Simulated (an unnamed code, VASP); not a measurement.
One calculation of Be2Se3, two programs

```
Be Se
1.0
     1.76986    1.02183    8.15186
    -1.76986    1.02183    8.15186
     0.00000   -2.04365    8.15186
Be Se
2 3
Direct
  0.40470 0.40470 0.40470
  0.59530 0.59530 0.59530
  0.00000 0.00000 0.00000
  0.22496 0.22496 0.22496
  0.77504 0.77504 0.77504
```

Alike in both runs: functional PBE; k mesh 12 × 12 × 12; occupations gaussian, width 0.1 eV; no spin polarisation.

The unnamed code relaxed the structure, and its values are those at the end. VASP's run is a single point on that final structure, the one shown.

|  | VASP | unnamed code |
| --- | --- | --- |
| version | VASP 6.6.1 | unnamed code |
| potentials or method | VASP PAW PBE potentials, release 64 (Be, Se) | scalar-relativistic, plane waves, PAW |
| plane-wave cutoff (eV) | 520 | 420 |
| valence electrons in the cell | 22 | 52 |

VASP gave:

* gap on the k mesh at the Fermi level (eV): none
* pressure (GPa): 0.1
* rms of the force components (eV/Å): 0.009

Question: What did the unnamed code give for the same quantities?

Answer: gap on the k mesh at the Fermi level (eV): none; pressure (GPa): 0.0; rms of the force components (eV/Å): 0.001.

A gap of «none» marks a metal or a gap that the smearing closes. VASP's potentials hold 22 valence electrons a cell and the unnamed code's 52, so a difference there can come from the potentials and not from the codes.

Run times:

- unnamed code: 103 s of wall time on 1 thread of an Intel Xeon 6975P-C (Granite Rapids), started by `dft run input.yaml --threads 1 --pin off --max-ram 2560MiB --backend cpu --events-out ev --progress --plain --runs-dir out`.

Each run was timed once on a host shared with other jobs, which can slow it. The unnamed code's time covers its whole relaxation, of 7 steps. The unnamed code was a development build. These times show the scale of the cost.
